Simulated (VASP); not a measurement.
A run of VASP 6.6.1:

The input POSCAR:

```
In
1.0
    5.5162067205      0.0000000000      0.0000000000
   -2.7581033603      4.7771751525      0.0000000000
    0.0000000000      0.0000000000      3.4122350134
In
3
Direct
    1.0000000000      1.0000000000      0.0000000000
    0.3333333333      0.6666666667      0.5000000000
    0.6666666667      0.3333333333      0.5000000000
```

File INCAR.step1:

```
PREC = Accurate
ENCUT = 520
ISMEAR = -1
SIGMA = 0.1
LREAL = False
LASPH = True
NELM = 100
NBANDS = 26
GGA = PE
ALGO = Normal
EDIFF = 1E-4
LWAVE = True
LCHARG = False
```

INCAR.step2

```
PREC = Accurate
ENCUT = 520
EDIFF = 1E-7
ISMEAR = -1
SIGMA = 0.1
LREAL = False
LASPH = True
NELM = 100
ALGO = Normal
ISIF = 2
LWAVE = False
LCHARG = False
METAGGA = R2SCAN
LMIXTAU = True
NBANDS = 26
ISTART = 1
```

File KPOINTS:

```
regular mesh
0
Gamma
  8 8 11
```

Potentials or basis: VASP PAW PBE potentials, release 64 (In_d).

Command:

```console
$ cat potpaw_PBE.64/In_d/POTCAR > POTCAR
$ cp INCAR.step1 INCAR
$ mpirun -np 1 vasp_std > vasp.out
$ cp INCAR.step2 INCAR
$ mpirun -np 1 vasp_std > vasp.out
```

Hardware: 1 thread of Oxide Virtual Turin-like Processor (shared host).

**Question.** Estimate the wall time of this run.

**Answer.** Wall time 16 min on 1 thread of Oxide Virtual Turin-like Processor (shared host), peak memory 0.25 GiB. Counts: k points 60.
